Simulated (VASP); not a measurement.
# V (Im-3m) in VASP: single point with PBE

Aim: the single point of V with PBE.

Program: VASP 6.6.1. These are calculated values, not measurements. Logs are shortened: lines on timing, memory, paths and dates and some standing lists are left out, and cuts for length are marked.

## 1. The cell of the first run

It takes space group Im-3m (No. 229, cubic). The conventional cell has a = 2.997 Å, b = 2.997 Å, c = 2.997 Å, α = 90.00°, β = 90.00°, γ = 90.00°. Within 3.4 Å of V (site symmetry m-3m) lie 14 V at 2.60 to 3.00 Å.

## 2. Single point, PBE

Contents of INCAR:

```
  PREC = Accurate
  ENCUT = 500
  EDIFF = 1E-6
  ISMEAR = 0
  SIGMA = 0.1
  LREAL = F
  LASPH = T
  NELM = 120
  ALGO = Normal
  ISIF = 2
  LWAVE = F
  LCHARG = T
  GGA = PE
  LELF = T
  LVHAR = T
  NBANDS = 12
  GGA_COMPAT = F
```

Contents of KPOINTS:

```
Automatic mesh
0
Gamma
  20 20 20
```

Contents of POSCAR:

```
V
1.0
   -1.4985101890      1.4985101890      1.4985101890
    1.4985101890     -1.4985101890      1.4985101890
    1.4985101890      1.4985101890     -1.4985101890
V
1
Direct
    0.0000000000      0.0000000000      0.0000000000
```

Potentials or basis: VASP PAW PBE potentials, release 64 (V_sv).

Launch:

```bash
$ cat potpaw_PBE.64/V_sv/POTCAR > POTCAR
$ mpirun -np 1 vasp_std > vasp.out
```

OUTCAR:

```text
PREC = Accurate
   ENCUT = 500
   EDIFF = 1E-6
   ISMEAR = 0
   LREAL = F
   LASPH = T
   NELM = 120
   ISIF = 2
   GGA = PE

 ion  position               nearest neighbor table
   1  0.000  0.000  0.000-

  LATTYP: Found a body centered cubic cell.
 ALAT       =     2.9970203780

  Lattice vectors:

 A1 = (  -1.4985101890,   1.4985101890,   1.4985101890)
 A2 = (   1.4985101890,  -1.4985101890,   1.4985101890)
 A3 = (   1.4985101890,   1.4985101890,  -1.4985101890)

Analysis of symmetry for initial positions (statically):
=====================================================================
 Subroutine PRICEL returns:
 Original cell was already a primitive cell.

 Routine SETGRP: Setting up the symmetry group for a
 body centered cubic supercell.

 Subroutine GETGRP returns: Found 48 space group operations
 (whereof 48 operations were pure point group operations)
 out of a pool of 48 trial point group operations.

The static configuration has the point symmetry O_h .

Analysis of symmetry for dynamics (positions and initial velocities):
=====================================================================
 Subroutine PRICEL returns:
 Original cell was already a primitive cell.

 Routine SETGRP: Setting up the symmetry group for a
 body centered cubic supercell.

 Subroutine GETGRP returns: Found 48 space group operations
 (whereof 48 operations were pure point group operations)
 out of a pool of 48 trial point group operations.

The dynamic configuration has the point symmetry O_h .

 Subroutine INISYM returns: Found 48 space group operations
 (whereof 48 operations are pure point group operations),
 and found     1 'primitive' translations

----------------------------------------------------------------------------------------

                                     Primitive cell

  volume of cell :      13.4598

  direct lattice vectors                    reciprocal lattice vectors
    -1.498510189  1.498510189  1.498510189     0.000000000  0.333664732  0.333664732
     1.498510189 -1.498510189  1.498510189     0.333664732  0.000000000  0.333664732
     1.498510189  1.498510189 -1.498510189     0.333664732  0.333664732  0.000000000

  length of vectors
     2.595495783  2.595495783  2.595495783     0.471873189  0.471873189  0.471873189

  position of ions in fractional coordinates (direct lattice)
     0.000000000  0.000000000  0.000000000

  ion indices of the primitive-cell ions
   primitive index   ion index
                 1           1

----------------------------------------------------------------------------------------

 KPOINTS: Automatic mesh

Automatic generation of k-mesh.
 Grid dimensions read from file:
 generate k-points for:   20   20   20

 Generating k-lattice:

  Cartesian coordinates                     Fractional coordinates (reciprocal lattice)
     0.000000000  0.016683237  0.016683237     0.050000000  0.000000000  0.000000000
     0.016683237  0.000000000  0.016683237     0.000000000  0.050000000  0.000000000
     0.016683237  0.016683237  0.000000000     0.000000000  0.000000000  0.050000000

  Length of vectors
     0.023593659  0.023593659  0.023593659

  Shift w.r.t. Gamma in fractional coordinates (k-lattice)
     0.000000000  0.000000000  0.000000000

 Subroutine IBZKPT returns following result:
 ===========================================

 Found    256 irreducible k-points:

 Following reciprocal coordinates:
            Coordinates               Weight
  0.000000  0.000000  0.000000      1.000000
  0.050000  0.000000  0.000000     12.000000
  0.100000  0.000000  0.000000     12.000000
  0.150000  0.000000  0.000000     12.000000
  0.200000  0.000000  0.000000     12.000000
  0.250000  0.000000  0.000000     12.000000
[... 16 lines left out ...]
  0.200000  0.100000  0.000000     48.000000
  0.250000  0.100000  0.000000     48.000000
 [... further k-points ...]
   k-points           NKPTS =    256   k-points in BZ     NKDIM =    256   number of bands    NBANDS=     12
   number of dos      NEDOS =    301   number of ions     NIONS =      1
   total plane-waves  NPLWV =   8000
   dimension x,y,z NGX =    20 NGY =   20 NGZ =   20
   dimension x,y,z NGXF=    40 NGYF=   40 NGZF=   40
   ions per type =               1
   NGX,Y,Z   is equivalent  to a cutoff of  12.81, 12.81, 12.81 a.u.
   NGXF,Y,Z  is equivalent  to a cutoff of  25.62, 25.62, 25.62 a.u.
 SYSTEM =  unknown system
   PREC   = accura    normal or accurate (medium, high low for compatibility)
   ISTART =      0    job   : 0-new  1-cont  2-samecut
   ICHARG =      2    charge: 1-file 2-atom 10-const
   ISPIN  =      1    spin polarized calculation?
   LNONCOLLINEAR =      F non collinear calculations
   LSORBIT =      F    spin-orbit coupling
   LASPH  =      T    aspherical Exc in radial PAW
   ENCUT  =  500.0 eV  36.75 Ry    6.06 a.u.   4.73  4.73  4.73*2*pi/ulx,y,z
   NELM   =    120;   NELMIN=  2; NELMDL= -5     # of ELM steps
   EDIFF  = 0.1E-05   stopping-criterion for ELM
   LREAL  =      F    real-space projection
   EDIFFG = 0.1E-04   stopping-criterion for IOM
   NSW    =      0    number of steps for IOM
   IBRION =     -1    ionic relax: 0-MD 1-quasi-New 2-CG
   NFREE  =      0    steps in history (QN), initial steepest desc. (CG)
   ISIF   =      2    stress and relaxation
   ISYM   =      2    0-nonsym 1-usesym 2-fastsym
   POTIM  = 0.5000    time-step for ionic-motion
   TEBEG  =    0.0;   TEEND  =   0.0 temperature during run
   PSTRESS=    0.0 pullay stress
   NELECT =      13.0000    total number of electrons
   NUPDOWN=      -1.0000    fix difference up-down
   EMIN   =  10.00;   EMAX   =-10.00  energy-range for DOS
   EFERMI =   0.00;   METHOD = LEGACY
   ISMEAR =     0;   SIGMA  =   0.10  broadening in eV -4-tet -1-fermi 0-gaus
   EFERMI_NEDOS =   21; number of points for ismear=-14 and -15
   IALGO  =     38    algorithm
   IMIX   =      4    mixing-type and parameters
     AMIX     =   0.40;   BMIX     =  1.00
     AMIX_MAG =   1.60;   BMIX_MAG =  1.00
  volume/ion in A,a.u.               =      13.46        90.83
  Fermi-wavevector in a.u.,A,eV,Ry     =   1.618240  3.058030 35.629584  2.618701
  Thomas-Fermi vector in A             =   2.712535
   LORBIT       =      0    0 simple, 1 ext, 2 COOP (PROOUT), +10 PAW based schemes
   GGA     = PE    functional components
   LHFCALC =     F    Hartree Fock is set to
   AEXX    =    0.0000 exact exchange contribution
   IVDW    =     0    specifies the selected vdW correction
   LEPSILON=     F    determine dielectric tensor
   LRPA    =     F    only Hartree local field effects (RPA)
 non-spin polarized calculation
 Gauss-broadening in eV      SIGMA  =   0.10
  energy-cutoff  :      500.00
  volume of cell :       13.46
 maximum number of plane-waves:       370
   NGX =  9   NGY =  9   NGZ =  9

 number of electron      12.9999990 magnetization

 Free energy of the ion-electron system (eV)
  ---------------------------------------------------
  ext. energy  EPLUGINS =         0.00000000
  ---------------------------------------------------
  free energy    TOTEN  =        -8.99664007 eV

  energy without entropy =       -8.98786870  energy(sigma->0) =       -8.99225438

 E-fermi :   9.7124     XC(G=0): -12.9090

 val. band max:        9.7110304427   @ k =  -0.3000   0.3000   0.1500
 cond. band min:       9.7148973351   @ k =   0.1000   0.0500   0.0500
 fundamental gap:      0.0038668924
 Fermi energy:         9.7124160333

 k-point     1 :       0.0000    0.0000    0.0000
  band No.  band energies     occupation
      1     -54.0061      2.00000
      2     -27.3056      2.00000
      3     -27.3056      2.00000
      4     -27.3056      2.00000
      5       3.1281      2.00000
      6      10.1259      0.00000
      7      10.1259      0.00000
      8      10.1259      0.00000
      9      12.1369      0.00000
     10      12.1369      0.00000
     11      30.2094      0.00000
     12      30.2094      0.00000

 k-point     2 :       0.0500    0.0000    0.0000
  band No.  band energies     occupation
      1     -54.0014      2.00000
      2     -27.3288      2.00000
      3     -27.3127      2.00000
      4     -27.3059      2.00000
      5       3.2295      2.00000
      6      10.0824      0.00000
      7      10.1172      0.00000
      8      10.1980      0.00000
      9      12.0858      0.00000
     10      12.1396      0.00000
     11      30.0297      0.00000
     12      30.1996      0.00000

 k-point     3 :       0.1000    0.0000    0.0000
  band No.  band energies     occupation
      1     -53.9875      2.00000
      2     -27.3955      2.00000
      3     -27.3332      2.00000
      4     -27.3064      2.00000
      5       3.5272      2.00000
      6       9.9584      0.00050
      7      10.0798      0.00000
      8      10.4109      0.00000
      9      11.9611      0.00000
     10      12.1490      0.00000
     11      29.4879      0.00000
     12      30.0960      0.00000

 k-point     4 :       0.1500    0.0000    0.0000
  band No.  band energies     occupation
      1     -53.9658      2.00000
      2     -27.4983      2.00000
      3     -27.3648      2.00000
      4     -27.3072      2.00000
      5       3.9998      2.00000
      6       9.7709      0.40814
      7       9.9878      0.00010
      8      10.7536      0.00000
      9      11.8348      0.00000
     10      12.1685      0.00000
     11      28.5795      0.00000
     12      29.7591      0.00000

 k-point     5 :       0.2000    0.0000    0.0000
  band No.  band energies     occupation
      1     -53.9384      2.00000
      2     -27.6263      2.00000
      3     -27.4044      2.00000
      4     -27.3081      2.00000
      5       4.6064      2.00000
      6       9.5436      1.98304
      7       9.8372      0.07768
      8      11.2071      0.00000
      9      11.7783      0.00000
     10      12.2014      0.00000
     11      27.3331      0.00000
     12      29.1218      0.00000

 k-point     6 :       0.2500    0.0000    0.0000
  band No.  band energies     occupation
      1     -53.9078      2.00000
      2     -27.7662      2.00000
      3     -27.4480      2.00000
      4     -27.3092      2.00000
      5       5.2750      2.00000
      6       9.3022      2.00000
      7       9.6940      1.20498
      8      11.7426      0.00000
      9      11.8106      0.00000
     10      12.2493      0.00000
     11      25.8426      0.00000
     12      28.2980      0.00000

 k-point     7 :       0.3000    0.0000    0.0000
  band No.  band energies     occupation
      1     -53.8771      2.00000
      2     -27.9043      2.00000
      3     -27.4913      2.00000
      4     -27.3103      2.00000
      5       5.8875      2.00000
      6       9.0708      2.00000
      7       9.6953      1.19134
      8      11.9032      0.00000
      9      12.3099      0.00000
     10      12.3204      0.00000
     11      24.2418      0.00000
     12      27.4499      0.00000

 k-point     8 :       0.3500    0.0000    0.0000
  band No.  band energies     occupation
      1     -53.8493      2.00000
      2     -28.0273      2.00000
      3     -27.5302      2.00000
      4     -27.3113      2.00000
      5       6.3049      2.00000
      6       8.8699      2.00000
      7       9.9774      0.00018
      8      12.0145      0.00000
      9      12.3763      0.00000
     10      12.8867      0.00000
     11      22.6699      0.00000
     12      26.6951      0.00000
[... 166 lines left out ...]
 k-point    20 :       0.4500    0.0500    0.0000
  band No.  band energies     occupation
      1     -53.8079      2.00000
      2     -28.1940      2.00000
      3     -27.5919      2.00000
      4     -27.3216      2.00000
      5       6.6016      2.00000
      6       8.6036      2.00000
      7      11.0432      0.00000
      8      12.1226      0.00000
      9      12.6191      0.00000
     10      13.9655      0.00000
     11      19.9820      0.00000
     12      25.5716      0.00000

 k-point    21 :       0.1000    0.1000    0.0000
  band No.  band energies     occupation
      1     -53.9536      2.00000
      2     -27.5537      2.00000
      3     -27.3643      2.00000
      4     -27.3277      2.00000
      5       4.2738      2.00000
      6       9.7402      0.69406
      7       9.8163      0.14187
      8      11.0024      0.00000
      9      11.7237      0.00000
     10      12.2346      0.00000
     11      28.3109      0.00000
     12      29.2513      0.00000

 k-point    22 :       0.1500    0.1000    0.0000
  band No.  band energies     occupation
      1     -53.9275      2.00000
      2     -27.6684      2.00000
      3     -27.4026      2.00000
      4     -27.3345      2.00000
      5       4.8657      2.00000
      6       9.5331      1.98880
      7       9.6373      1.71180
      8      11.4774      0.00000
      9      11.6521      0.00000
     10      12.3048      0.00000
     11      27.2897      0.00000
     12      28.4105      0.00000

 k-point    23 :       0.2000    0.1000    0.0000
  band No.  band energies     occupation
      1     -53.8984      2.00000
      2     -27.7920      2.00000
      3     -27.4509      2.00000
      4     -27.3380      2.00000
      5       5.5248      2.00000
      6       9.2907      2.00000
      7       9.4823      1.99886
      8      11.6646      0.00000
      9      12.0408      0.00000
     10      12.3818      0.00000
     11      25.9058      0.00000
     12      27.5778      0.00000

 k-point    24 :       0.2500    0.1000    0.0000
  band No.  band energies     occupation
      1     -53.8691      2.00000
      2     -27.9132      2.00000
      3     -27.5010      2.00000
      4     -27.3404      2.00000
      5       6.1382      2.00000
      6       9.0628      2.00000
      7       9.4385      1.99989
      8      11.7608      0.00000
      9      12.4233      0.00000
     10      12.6842      0.00000
     11      24.3286      0.00000
     12      26.8153      0.00000

 [... further k-points ...]
[... 5 lines left out ...]
  --------------------------------------------------------------------------------------
  -------------------------------------------------------------------------------------
  Total        0.0096268      0.0096268      0.0096268      0.0000000      0.0000000      0.0000000
  in kB        1.1459209      1.1459209      1.1459209      0.0000000      0.0000000      0.0000000
  external PRESSURE =       1.1459209 kB  Pullay stress =       0.0000000 kB

 VOLUME and BASIS-vectors are now :
 -----------------------------------------------------------------------------
  energy-cutoff  :      500.00
  volume of cell :       13.46
      direct lattice vectors                 reciprocal lattice vectors
    -1.498510189  1.498510189  1.498510189     0.000000000  0.333664732  0.333664732
     1.498510189 -1.498510189  1.498510189     0.333664732  0.000000000  0.333664732
     1.498510189  1.498510189 -1.498510189     0.333664732  0.333664732  0.000000000

 POSITION                                       TOTAL-FORCE (eV/Angst)
 -----------------------------------------------------------------------------------
      0.00000      0.00000      0.00000         0.000000      0.000000      0.000000
 -----------------------------------------------------------------------------------
    total drift:                                0.000000     -0.000000      0.000000

  FREE ENERGIE OF THE ION-ELECTRON SYSTEM (eV)
  ---------------------------------------------------
  free  energy   TOTEN  =        -8.9966400747 eV

  energy  without entropy=       -8.9878686953  energy(sigma->0) =       -8.99225438
```

Run time: 46 s. Hardware: 1 thread of Intel Xeon 8481C, shared host; peak memory 0.15 GiB.

Results:

- Free energy: -8.9966 eV
- Pressure: 0.1 GPa
- Band gap on the k mesh: zero (an odd number of electrons rules out a gap without spin polarisation)

Levels at points of the mesh, in eV from the Fermi level:
| k point | band 3 | band 4 | band 5 | band 6 | band 7 | band 8 | band 9 | band 10 | band 11 | band 12 |
| --- | --- | --- | --- | --- | --- | --- | --- | --- | --- | --- |
| (0.00, 0.00, 0.00) | -37.02 | -37.02 | -6.58 | 0.41 | 0.41 | 0.41 | 2.42 | 2.42 | 20.50 | 20.50 |
| (0.50, 0.00, 0.00) | -37.30 | -37.03 | -3.17 | -1.13 | 1.65 | 2.42 | 2.78 | 4.12 | 10.18 | 15.90 |
| (0.50, 0.50, 0.50) | -37.63 | -37.63 | -2.99 | -2.99 | 3.72 | 3.72 | 3.72 | 10.21 | 10.21 | 10.21 |
